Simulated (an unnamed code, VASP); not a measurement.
**Two plane-wave programs on Si16B**

```xyz
17
Lattice="0.0000 5.4300 5.4300 5.4300 0.0000 5.4300 5.4300 5.4300 0.0000" Properties=species:S:1:pos:R:3 pbc="T T T"
Si    0.0000    0.0000    0.0000
Si    1.3575    1.3575    1.3575
Si    2.7150    2.7150    0.0000
Si    4.0725    4.0725    1.3575
Si    2.7150    0.0000    2.7150
Si    4.0725    1.3575    4.0725
Si    5.4300    2.7150    2.7150
Si    6.7875    4.0725    4.0725
Si    0.0000    2.7150    2.7150
Si    1.3575    4.0725    4.0725
Si    2.7150    5.4300    2.7150
Si    4.0725    6.7875    4.0725
Si    2.7150    2.7150    5.4300
Si    4.0725    4.0725    6.7875
Si    5.4300    5.4300    5.4300
Si    6.7875    6.7875    6.7875
B     6.8231    6.7613    4.0728
```

Alike in both runs: task relaxation of the atoms; functional PBE; k mesh 2 × 2 × 2; occupations gaussian, width 0.02 eV; collinear spin.

```csv
,VASP,unnamed code
version,VASP 6.6.1,unnamed code
potentials or method,"VASP PAW PBE potentials, release 64 (Si, B)","scalar-relativistic, plane waves, PAW"
plane-wave cutoff (eV),520,420
valence electrons in the cell,67,67
```

```csv
,VASP,unnamed code,unnamed code less VASP
net moment per atom (μB),0.00,0.00,0.000
```

The unnamed code's warnings: filled band counts differ across k points, seeded moment not kept.

The k mesh is coarse, so the values compare programs but aren't converged.

How long it took:

|  | VASP | unnamed code |
| --- | --- | --- |
| wall time | not given | 27 s |
| run on | 4 cores (one MPI rank each) | 2 threads |
| processor | AMD EPYC 9R14 (Zen 4) | Arm Neoverse V1 |
| launch command | `mpirun -np 4 vasp_std > vasp.out` | `dft run input.yaml --threads 2 --pin off --max-ram 5120MiB --backend cpu --events-out ev --progress --plain --runs-dir out` |

Each time is that of a single run on a shared host, so it is rough. The unnamed code's time covers its whole relaxation, of 4 steps. The unnamed code was a development build.
